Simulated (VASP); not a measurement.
# Sn in VASP: single point with PBE+D3(BJ)

Aim: the single point of Sn with PBE+D3(BJ).

All numbers are computed with VASP 6.6.1; they aren't measurements. Logs are shortened: lines on timing, memory, paths and dates and some standing lists are left out, and cuts for length are marked.

### 1 The cell of the first run

The cell holds a slab with vacuum, 12 atoms: a = 9.296 Å, b = 6.574 Å, c = 22.648 Å, α = 90.00°, β = 90.00°, γ = 90.00°.

### 2 Single point, PBE+D3(BJ)

INCAR

```
  PREC = Accurate
  ENCUT = 520
  EDIFF = 1E-6
  ISMEAR = 0
  SIGMA = 0.1
  LREAL = False
  LASPH = True
  NELM = 80
  ALGO = Normal
  ISIF = 2
  LWAVE = False
  LCHARG = False
  LDIPOL = True
  IDIPOL = 3
  DIPOL = 0.5 0.5 0.434
  GGA = PE
  IVDW = 12
  NBANDS = 96
```

KPOINTS

```
Automatic mesh
0
Gamma
  2 3 1
```

POSCAR

```
Sn
1.0
    9.2964173513      0.0000000000      0.0000000000
    0.0000000000      6.5735597498      0.0000000000
    0.0000000000      0.0000000000     22.6482086756
Sn
12
Direct
    0.2500000000      0.0000000000      0.3532288188
    0.7500000000      0.0000000000      0.3532288188
    0.5000000000      0.2500000000      0.3532288188
    0.0000000000      0.2500000000      0.3532288188
    0.5552698972      0.6471337724      0.4160608589
   -0.0629942337      0.6356635313      0.4208885233
    0.7515514815      0.5121165578      0.5230129244
    0.2432220098      0.7572865083      0.4666469353
    0.9198641835      0.0919736580      0.4741779676
    0.4930795226     -0.2052690323      0.5491158144
    0.2602371357      0.2601857078      0.4644014917
    0.5982044398      0.1439834206      0.4768022642
```

Potentials or basis: VASP PAW PBE potentials, release 64 (Sn_d).

Run with:

```console
$ cat potpaw_PBE.64/Sn_d/POTCAR > POTCAR
$ mpirun -np 1 vasp_std > vasp.out
```

OUTCAR:

```text
PREC = Accurate
   ENCUT = 520
   EDIFF = 1E-6
   ISMEAR = 0
   LREAL = False
   LASPH = True
   NELM = 80
   ISIF = 2
   GGA = PE
   IVDW = 12
 IVDW          = 12

 ion  position               nearest neighbor table
   1  0.250  0.000  0.353-   3 2.85   4 2.85   8 3.02  11 3.05
   2  0.750  0.000  0.353-   3 2.85   4 2.85   9 3.22   5 3.27  12 3.27   6 3.33
   3  0.500  0.250  0.353-   1 2.85   2 2.85   5 3.02  12 3.03  11 3.36
   4  0.000  0.250  0.353-   1 2.85   2 2.85   6 3.02   9 3.02  11 3.49
   5  0.555  0.647  0.416-   3 3.02   7 3.16   8 3.20  10 3.22   2 3.27   6 3.55  12 3.57  12 3.60

   6  0.937  0.636  0.421-   7 3.00   4 3.02   8 3.13   9 3.24   2 3.33   5 3.55
   7  0.752  0.512  0.523-   6 3.00  12 3.00  10 3.09   5 3.16   9 3.36
   8  0.243  0.757  0.467-  10 2.99   1 3.02   6 3.13   5 3.20  11 3.27  11 3.31   9 3.73
   9  0.920  0.092  0.474-  12 3.01   4 3.02   2 3.22   6 3.24  11 3.36   7 3.36   8 3.73
  10  0.493  0.795  0.549-  12 2.98   8 2.99   7 3.09   5 3.22
  11  0.260  0.260  0.464-   1 3.05  12 3.25   8 3.27   8 3.31   9 3.36   3 3.36   4 3.49
  12  0.598  0.144  0.477-  10 2.98   7 3.00   9 3.01   3 3.03  11 3.25   2 3.27   5 3.57   5 3.60

  LATTYP: Found a simple orthorhombic cell.
 ALAT       =     6.5735597498
 B/A-ratio  =     1.4142135624
 C/A-ratio  =     3.4453491773

  Lattice vectors:

 A1 = (   0.0000000000,  -6.5735597498,   0.0000000000)
 A2 = (   9.2964173513,   0.0000000000,   0.0000000000)
 A3 = (   0.0000000000,   0.0000000000,  22.6482086756)

Analysis of symmetry for initial positions (statically):
=====================================================================
 Subroutine PRICEL returns:
 Original cell was already a primitive cell.

 Routine SETGRP: Setting up the symmetry group for a
 simple orthorhombic supercell.

 Subroutine GETGRP returns: Found  1 space group operations
 (whereof  1 operations were pure point group operations)
 out of a pool of  8 trial point group operations.

The static configuration has the point symmetry C_1 .

Analysis of symmetry for dynamics (positions and initial velocities):
=====================================================================
 Subroutine PRICEL returns:
 Original cell was already a primitive cell.

 Routine SETGRP: Setting up the symmetry group for a
 simple orthorhombic supercell.

 Subroutine GETGRP returns: Found  1 space group operations
 (whereof  1 operations were pure point group operations)
 out of a pool of  8 trial point group operations.

The dynamic configuration has the point symmetry C_1 .

 Subroutine INISYM returns: Found  1 space group operations
 (whereof  1 operations are pure point group operations),
 and found     1 'primitive' translations

----------------------------------------------------------------------------------------

                                     Primitive cell

  volume of cell :    1384.0446

  direct lattice vectors                    reciprocal lattice vectors
     9.296417351  0.000000000  0.000000000     0.107568320  0.000000000  0.000000000
     0.000000000  6.573559750  0.000000000     0.000000000  0.152124578  0.000000000
     0.000000000  0.000000000 22.648208676     0.000000000  0.000000000  0.044153602

  length of vectors
     9.296417351  6.573559750 22.648208676     0.107568320  0.152124578  0.044153602

  position of ions in fractional coordinates (direct lattice)
     0.250000000  0.000000000  0.353228819
     0.750000000  0.000000000  0.353228819
     0.500000000  0.250000000  0.353228819
     0.000000000  0.250000000  0.353228819
     0.555269897  0.647133772  0.416060859
     0.937005766  0.635663531  0.420888523
     0.751551482  0.512116558  0.523012924
     0.243222010  0.757286508  0.466646935
     0.919864184  0.091973658  0.474177968
     0.493079523  0.794730968  0.549115814
     0.260237136  0.260185708  0.464401492
     0.598204440  0.143983421  0.476802264

  ion indices of the primitive-cell ions
   primitive index   ion index
                 1           1
                 2           2
                 3           3
                 4           4
                 5           5
                 6           6
                 7           7
                 8           8
                 9           9
                10          10
                11          11
                12          12

----------------------------------------------------------------------------------------

 KPOINTS: Automatic mesh

Automatic generation of k-mesh.
 Grid dimensions read from file:
 generate k-points for:    2    3    1

 Generating k-lattice:

  Cartesian coordinates                     Fractional coordinates (reciprocal lattice)
     0.053784160  0.000000000  0.000000000     0.500000000  0.000000000  0.000000000
     0.000000000  0.050708193  0.000000000     0.000000000  0.333333333  0.000000000
     0.000000000  0.000000000  0.044153602     0.000000000  0.000000000  1.000000000

  Length of vectors
     0.053784160  0.050708193  0.044153602

  Shift w.r.t. Gamma in fractional coordinates (k-lattice)
     0.000000000  0.000000000  0.000000000

 Subroutine IBZKPT returns following result:
 ===========================================

 Found      4 irreducible k-points:

 Following reciprocal coordinates:
            Coordinates               Weight
  0.000000  0.000000  0.000000      1.000000
  0.500000  0.000000  0.000000      1.000000
  0.000000  0.333333  0.000000      2.000000
  0.500000  0.333333  0.000000      2.000000
   k-points           NKPTS =      4   k-points in BZ     NKDIM =      4   number of bands    NBANDS=     96
   number of dos      NEDOS =    301   number of ions     NIONS =     12
   total plane-waves  NPLWV = 588000
   dimension x,y,z NGX =    70 NGY =   50 NGZ =  168
   dimension x,y,z NGXF=   140 NGYF=  100 NGZF=  336
   ions per type =              12
   NGX,Y,Z   is equivalent  to a cutoff of  12.52, 12.65, 12.33 a.u.
   NGXF,Y,Z  is equivalent  to a cutoff of  25.04, 25.29, 24.66 a.u.
 SYSTEM =  unknown system
   PREC   = accura    normal or accurate (medium, high low for compatibility)
   ISTART =      0    job   : 0-new  1-cont  2-samecut
   ICHARG =      2    charge: 1-file 2-atom 10-const
   ISPIN  =      1    spin polarized calculation?
   LNONCOLLINEAR =      F non collinear calculations
   LSORBIT =      F    spin-orbit coupling
   LASPH  =      T    aspherical Exc in radial PAW
   ENCUT  =  520.0 eV  38.22 Ry    6.18 a.u.  17.29 12.22 42.11*2*pi/ulx,y,z
   NELM   =     80;   NELMIN=  2; NELMDL= -5     # of ELM steps
   EDIFF  = 0.1E-05   stopping-criterion for ELM
   LREAL  =      F    real-space projection
   EDIFFG = 0.1E-04   stopping-criterion for IOM
   NSW    =      0    number of steps for IOM
   IBRION =     -1    ionic relax: 0-MD 1-quasi-New 2-CG
   NFREE  =      0    steps in history (QN), initial steepest desc. (CG)
   ISIF   =      2    stress and relaxation
   ISYM   =      2    0-nonsym 1-usesym 2-fastsym
   POTIM  = 0.5000    time-step for ionic-motion
   TEBEG  =    0.0;   TEEND  =   0.0 temperature during run
   PSTRESS=    0.0 pullay stress
   NELECT =     168.0000    total number of electrons
   NUPDOWN=      -1.0000    fix difference up-down
   EMIN   =  10.00;   EMAX   =-10.00  energy-range for DOS
   EFERMI =   0.00;   METHOD = LEGACY
   ISMEAR =     0;   SIGMA  =   0.10  broadening in eV -4-tet -1-fermi 0-gaus
   EFERMI_NEDOS =   21; number of points for ismear=-14 and -15
   IALGO  =     38    algorithm
   IMIX   =      4    mixing-type and parameters
     AMIX     =   0.40;   BMIX     =  1.00
     AMIX_MAG =   1.60;   BMIX_MAG =  1.00
  volume/ion in A,a.u.               =     115.34       778.33
  Fermi-wavevector in a.u.,A,eV,Ry     =   0.810578  1.531769  8.939517  0.657036
  Thomas-Fermi vector in A             =   1.919779
   LORBIT       =      0    0 simple, 1 ext, 2 COOP (PROOUT), +10 PAW based schemes
   GGA     = PE    functional components
   LHFCALC =     F    Hartree Fock is set to
   AEXX    =    0.0000 exact exchange contribution
   IVDW    =    12    specifies the selected vdW correction
   LEPSILON=     F    determine dielectric tensor
   LRPA    =     F    only Hartree local field effects (RPA)
 non-spin polarized calculation
 Gauss-broadening in eV      SIGMA  =   0.10
  energy-cutoff  :      520.00
  volume of cell :     1384.04
 maximum number of plane-waves:     37314
 NGX is ok and might be reduce to    70

 dipolmoment           0.000000      0.000000      0.046989 electrons x Angstroem

 number of electron     168.0000004 magnetization

 dipolmoment           0.000000      0.000000     -0.016546 electrons x Angstroem

 Free energy of the ion-electron system (eV)
  ---------------------------------------------------
  ext. energy  EPLUGINS =         0.00000000
  ---------------------------------------------------
  free energy    TOTEN  =       -43.24426248 eV

  energy without entropy =      -43.24215490  energy(sigma->0) =      -43.24320869

 E-fermi :  -1.2353     XC(G=0):  -3.1804

 val. band max:       -1.4135286322   @ k =   0.0000   0.3333   0.0000
 cond. band min:      -1.0638456946   @ k =   0.5000   0.3333   0.0000
 fundamental gap:      0.3496829376
 Fermi energy:        -1.2353446803

 k-point     1 :       0.0000    0.0000    0.0000
  band No.  band energies     occupation
      1     -22.8314      2.00000
      2     -22.8098      2.00000
      3     -22.7916      2.00000
      4     -22.7770      2.00000
      5     -22.7744      2.00000
      6     -22.7641      2.00000
[... 88 lines left out ...]
     95       1.5376      0.00000
     96       1.8184      0.00000

 k-point     2 :       0.5000    0.0000    0.0000
  band No.  band energies     occupation
      1     -22.8336      2.00000
      2     -22.8103      2.00000
      3     -22.7898      2.00000
      4     -22.7810      2.00000
      5     -22.7766      2.00000
      6     -22.7639      2.00000
[... 88 lines left out ...]
     95       1.4111      0.00000
     96       1.5738      0.00000

 k-point     3 :       0.0000    0.3333    0.0000
  band No.  band energies     occupation
      1     -22.8299      2.00000
      2     -22.8141      2.00000
      3     -22.7875      2.00000
      4     -22.7793      2.00000
      5     -22.7681      2.00000
      6     -22.7623      2.00000
[... 88 lines left out ...]
     95       1.4506      0.00000
     96       1.6059      0.00000

 k-point     4 :       0.5000    0.3333    0.0000
  band No.  band energies     occupation
      1     -22.8335      2.00000
      2     -22.8122      2.00000
      3     -22.7915      2.00000
      4     -22.7808      2.00000
      5     -22.7690      2.00000
      6     -22.7607      2.00000
[... 88 lines left out ...]
     95       1.4188      0.00000
     96       1.6540      0.00000

------------------------ aborting loop because EDIFF is reached ----------------------------------------

 vacuum level on the upper side and lower side of the slab       (xc-potential included)        -0.139        -0.094

 Edisp (eV)   -2.56780

 E8    (eV) :    -1.3048

  FORCE on cell =-STRESS in cart. coord.  units (eV):
  Direction    XX          YY          ZZ          XY          YZ          ZX
  --------------------------------------------------------------------------------------
  -------------------------------------------------------------------------------------
  Total      -1.73676    -1.58066    -0.10269     0.07663    -0.02778     0.05898
  in kB      -2.01048    -1.82978    -0.11888     0.08871    -0.03216     0.06828
  external pressure =       -1.32 kB  Pullay stress =        0.00 kB

 VOLUME and BASIS-vectors are now :
 -----------------------------------------------------------------------------
  energy-cutoff  :      520.00
  volume of cell :     1384.04
      direct lattice vectors                 reciprocal lattice vectors
     9.296417351  0.000000000  0.000000000     0.107568320  0.000000000  0.000000000
     0.000000000  6.573559750  0.000000000     0.000000000  0.152124578  0.000000000
     0.000000000  0.000000000 22.648208676     0.000000000  0.000000000  0.044153602

 POSITION                                       TOTAL-FORCE (eV/Angst)
 -----------------------------------------------------------------------------------
      2.32410      0.00000      8.00000         0.200186     -0.825144     -0.109337
      6.97231      0.00000      8.00000         0.060467     -0.832433      0.424724
      4.64821      1.64339      8.00000        -0.332780      0.803926     -0.213822
      0.00000      1.64339      8.00000         0.045473      0.860222     -0.118401
      5.16202      4.25397      9.42303         0.003942     -0.009060      0.003699
      8.71080      4.17857      9.53237         0.009571      0.013135     -0.017267
      6.98674      3.36643     11.84531        -0.002830     -0.009275      0.087021
      2.26109      4.97807     10.56872        -0.012782     -0.000322      0.005702
      8.55144      0.60459     10.73928         0.001786     -0.010405     -0.010583
      4.58387      5.22421     12.43649         0.003136      0.003067     -0.063954
      2.41927      1.71035     10.51786         0.014966      0.000232     -0.010824
      5.56116      0.94648     10.79872         0.008866      0.006058      0.023044
 -----------------------------------------------------------------------------------
    total drift:                               -0.000634      0.000334      0.003193

  FREE ENERGIE OF THE ION-ELECTRON SYSTEM (eV)
  ---------------------------------------------------
  free  energy   TOTEN  =       -45.8120592182 eV

  energy  without entropy=      -45.8099516351  energy(sigma->0) =      -45.81100543

 vacuum level on the upper side and lower side of the slab         2.730         2.776
```

It took 47 min on 1 thread of Intel Xeon 8259CL, shared host; peak memory 1.2 GiB.

Results:

| Item | Value |
| --- | --- |
| Free energy | -45.8121 eV |
| Largest force | 0.936 eV/Å |
| Band gap on the k mesh | zero (bands 84 and 85 overlap by 0.35 eV) |
| Dispersion energy per atom | -0.214 eV |

Forces in eV/Å, atoms in the order of the input:
```
Sn   0.200 -0.825 -0.109
Sn   0.060 -0.832  0.425
Sn  -0.333  0.804 -0.214
Sn   0.045  0.860 -0.118
Sn   0.004 -0.009  0.004
Sn   0.010  0.013 -0.017
Sn  -0.003 -0.009  0.087
Sn  -0.013  0.000  0.006
Sn   0.002 -0.010 -0.011
Sn   0.003  0.003 -0.064
Sn   0.015  0.000 -0.011
Sn   0.009  0.006  0.023
```

Levels at points of the mesh, in eV from the Fermi level:
| k point | band 81 | band 82 | band 83 | band 84 | band 85 | band 86 | band 87 | band 88 |
| --- | --- | --- | --- | --- | --- | --- | --- | --- |
| (0.00, 0.00, 0.00) | -1.06 | -0.92 | -0.59 | -0.37 | 0.27 | 0.51 | 0.85 | 1.19 |
| (0.50, 0.00, 0.00) | -1.36 | -1.07 | -0.95 | -0.38 | 0.36 | 0.89 | 1.01 | 1.27 |

Caveat: spin-orbit coupling is left out, which moves the levels of the heavy elements.

The gap in the log of VASP goes by the Fermi energy; the results here count the filled bands.